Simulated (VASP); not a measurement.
The system is CuO.

```
Cu O
1.0
     2.29404   -1.67637    0.00000
     2.29404    1.67637    0.00000
    -0.83268    0.00000    4.95462
Cu O
2 2
Direct
  0.50000 0.00000 0.50000
  0.00000 0.50000 0.00000
  0.41840 0.58160 0.75000
  0.58160 0.41840 0.25000
```

Base run:

- Program: VASP 6.6.1
- Functional: BLYP
- Potentials or basis: VASP PAW PBE potentials, release 64 (Cu_sv_GW, O)
- Cutoff: 820 eV
- k mesh: 10 × 10 × 5
- Occupations: fermi-dirac, width 0.05 eV
- Spin: no spin polarisation

Its results: band gap on the k mesh zero (bands 25 and 26 overlap by 0.59 eV); pressure 26.5 GPa; largest force 0.028 eV/Å.

The run is repeated on the same cell with these changes: functional from BLYP to r2SCAN; cutoff from 820 eV to 900 eV. What comes out?

Band gap on the k mesh zero (bands 25 and 26 overlap by 0.58 eV); pressure 11.7 GPa; largest force 0.061 eV/Å.

Caveats: the cell stands under pressure; the PAW data sets were made with another functional, which shifts forces and pressure a little; semilocal functionals often make such compounds metallic where correlation or magnetic order opens a gap, which also shifts bond lengths.

Wall-clock times with 4 atoms in the input: BLYP single point, 3.8 min on one MPI rank of Intel Xeon Platinum 8488C (Sapphire Rapids); r2SCAN single point, 10 min on one MPI rank of Intel Xeon 6975P-C (Granite Rapids). Launch command: `mpirun -np 1 vasp_std > vasp.out`. The times give a sense of scale, and aren't a controlled comparison. The hosts were shared with other jobs.
